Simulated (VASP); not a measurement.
## Br: relaxation of cell and atoms with PBEsol

Crystal: Br.

```
Br
1.0
     2.46812    0.00000    0.00000
    -1.23406    2.13746    0.00000
     0.00000    0.00000    2.32004
Br
1
Direct
  0.00000 0.00000 0.00000
```

- Program: VASP 6.6.1
- Task: relaxation of cell and atoms
- Functional: PBEsol
- Potentials or basis: VASP PAW PBE potentials, release 64 (Br)
- Cutoff: 500 eV
- k mesh: 17 × 17 × 16
- Occupations: fermi-dirac, width 0.08 eV
- Spin: no spin polarisation
- Target pressure: 140 GPa
- Dipole correction: no
- Further INCAR settings: ALGO = Normal; EDIFF = 1e-07; IBRION = 2; EDIFFG = -0.005; NSW = 60; ISIF = 3

```
Relaxed volume                                             : 13.13 Å³/atom
Relaxed cell                                               : a = 2.569 Å, b = 2.569 Å, c = 2.297 Å, α = 90.00°, β = 90.00°, γ = 120.00°
Space group after relaxing (to 0.1 Å)                      : P6/mmm (No. 191)
Energy change on relaxing (the run minimises the enthalpy) : -896.4 meV/atom
Ionic steps                                                : 14
Pressure after relaxing                                    : 140.0 GPa
Band gap on the k mesh                                     : zero (an odd number of electrons rules out a gap without spin polarisation)
```

The path:
| step | energy change (eV) | largest force (eV/Å) | pressure (GPa) | volume (Å³) |
| --- | --- | --- | --- | --- |
| 1 | 0.0000 | 0.0000 | 172.73 | 12.24 |
| 2 | -3.0729 | 0.0000 | 46.45 | 17.20 |
| 3 | -0.9863 | 0.0000 | 133.93 | 13.26 |
| 4 | -0.8992 | 0.0000 | 137.27 | 13.16 |
| 5 | -0.8615 | 0.0000 | 143.74 | 13.11 |
| 6 | -0.9021 | 0.0000 | 139.77 | 13.14 |
| 7 | -0.9016 | 0.0000 | 139.85 | 13.14 |
| 8 | -0.8862 | 0.0000 | 140.37 | 13.12 |
| 9 | -0.8942 | 0.0000 | 140.12 | 13.13 |
| 10 | -0.8950 | 0.0000 | 140.07 | 13.13 |
| 11 | -0.8947 | 0.0000 | 140.08 | 13.13 |
| 12 | -0.8944 | 0.0000 | 140.09 | 13.13 |
| 13 | -0.8997 | 0.0000 | 139.81 | 13.14 |
| 14 | -0.8964 | 0.0000 | 140.00 | 13.13 |

Final structure:
```
Br
1.0
     2.56935    0.00000    0.00000
    -1.28467    2.22512    0.00000
     0.00000    0.00000    2.29705
Br
1
Direct
  0.00000 0.00000 0.00000
```

Levels at points of the mesh, in eV from the Fermi level:
```
           k point  band 1  band 2  band 3  band 4  band 5  band 6
(0.00, 0.00, 0.00)  -24.07    0.73    0.73    1.72    6.56   10.99
(0.00, 0.00, 0.50)  -19.30  -13.92    3.93    3.93   14.28   14.87
```

Wall time 2.2 min on 1 thread of Intel Xeon 8481C, with other jobs on the host, peak memory 0.14 GiB.

Caveat: the cell is relaxed towards a set pressure, so the run minimises the enthalpy, not the energy; the PAW data sets were made with another functional, which shifts forces and pressure a little; an odd number of electrons without spin polarisation forces a metal; a magnetic or distorted state may lie lower.
